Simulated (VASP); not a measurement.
Write the native input for VASP 6.6.1 that does the following.

```
Task                   : single point
Functional             : PBE
Potentials or basis    : VASP PAW PBE potentials, release 64 (Al, B, P)
Cutoff                 : 500 eV
k mesh                 : 3 × 3 × 3
Occupations            : gaussian, width 0.2 eV
Spin                   : no spin polarisation
Dipole correction      : no
Further INCAR settings : ALGO = Normal; EDIFF = 1e-06; NBANDS = 46
```

The structure of AlB3P4 lies in POSCAR:

```
AlB3P4
1.0
    6.7614995329      0.0000000000      0.0000000000
    0.0000000000      5.8465802589      0.0000000000
    0.0000000000      0.0000000000      5.5890486995
Al B P
2 6 8
Direct
    0.5000000000      0.1629622789      0.5011967028
    0.0000000000      0.8370377211      0.0011967028
    0.5000000000      0.8177157856     -0.0000595284
    0.2515878889      0.3379068972      0.0017965490
    0.7484121111      0.3379068972      0.0017965490
    0.0000000000      0.1822842144      0.4999404716
    0.2484121111      0.6620931028      0.5017965490
    0.7515878889      0.6620931028      0.5017965490
    0.5000000000      0.1532925265      0.9164439780
    0.2246884315      0.3518301928      0.3621026355
    0.7753115685      0.3518301928      0.3621026355
    0.0000000000      0.2096321494      0.8596204785
    0.0000000000      0.8467074735      0.4164439780
    0.2753115685      0.6481698072      0.8621026355
    0.7246884315      0.6481698072      0.8621026355
    0.5000000000      0.7903678506      0.3596204785
```

The input as run:

INCAR

```
PREC     = Accurate       # precision mode
ENCUT    = 500            # plane-wave cutoff, eV
EDIFF    = 1E-6           # SCF threshold, eV
ISMEAR   = 0              # smearing method
SIGMA    = 0.2            # smearing width, eV
LREAL    = False          # projectors in reciprocal space
LASPH    = True           # aspherical terms in the spheres
NELM     = 120            # most SCF steps
ALGO     = Normal         # electronic algorithm
ISIF     = 2              # what is computed and relaxed
LWAVE    = False          # write WAVECAR
LCHARG   = False          # write CHGCAR
GGA      = PE             # functional
NBANDS   = 46             # bands
GGA_COMPAT= False
```

KPOINTS

```
regular mesh
0
Gamma
  3 3 3
```

Potentials or basis: VASP PAW PBE potentials, release 64 (Al, B, P).

Command:

```console
$ cat potpaw_PBE.64/Al/POTCAR potpaw_PBE.64/B/POTCAR potpaw_PBE.64/P/POTCAR > POTCAR
$ mpirun -np 1 vasp_std > vasp.out
```

It gave:

```
Pressure               : -0.2 GPa
Largest force          : 0.048 eV/Å
Band gap on the k mesh : 0.79 eV
```

Caveat: semilocal functionals underestimate gaps, and a narrow one can read as zero.

Run time: 96 s on 1 thread of Intel(R) Xeon(R) Processor (Emerald Rapids), with other jobs on the host, peak memory 0.33 GiB.
